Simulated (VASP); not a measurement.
The system is TiO.

```
Ti O
1.0
     0.00000    2.46929    2.46929
     2.46929    0.00000    2.46929
     2.46929    2.46929    0.00000
Ti O
1 1
Direct
  0.00000 0.00000 0.00000
  0.25000 0.25000 0.25000
```

- Program: VASP 6.6.1
- Task: relaxation of cell and atoms
- Functional: PBEsol
- Potentials or basis: VASP PAW PBE potentials, release 64 (Ti_sv, O)
- Cutoff: 600 eV
- k mesh: 9 × 9 × 9
- Occupations: fermi-dirac, width 0.05 eV
- Spin: no spin polarisation

At the start: pressure -25.7 GPa; volume 15.06 Å³/atom.

How do energy, volume and symmetry change on relaxing?

Over 5 steps the energy falls by 297.0 meV/atom and the volume is 12.04 Å³/atom (-20.0 %); space group F-43m (No. 216, to 0.1 Å) before and after.

The path:
| step | energy change (eV) | largest force (eV/Å) | pressure (GPa) | volume (Å³) |
| --- | --- | --- | --- | --- |
| 1 | 0.0000 | 0.0000 | -25.70 | 30.11 |
| 2 | -0.2530 | 0.0000 | 37.73 | 20.77 |
| 3 | -0.5937 | 0.0000 | -0.71 | 24.16 |
| 4 | -0.5939 | 0.0000 | 0.14 | 24.05 |
| 5 | -0.5939 | 0.0000 | -0.13 | 24.08 |

Final structure:
```xyz
2
Lattice="0.0000 2.2920 2.2920 2.2920 0.0000 2.2920 2.2920 2.2920 0.0000" Properties=species:S:1:pos:R:3 pbc="T T T"
Ti    0.0000    0.0000    0.0000
O     1.1460    1.1460    1.1460
```

Caveat: the volume moved by over 15 % at a fixed basis, so the end points are rough; the PAW data sets were made with another functional, which shifts forces and pressure a little.

Run time: the PBEsol cell relaxation behind this (2 atoms in its input) needed 47 s of wall time on one MPI rank of Intel Xeon 8481C. The command was `mpirun -np 1 vasp_std > vasp.out`. The host was shared, so the time is rough.
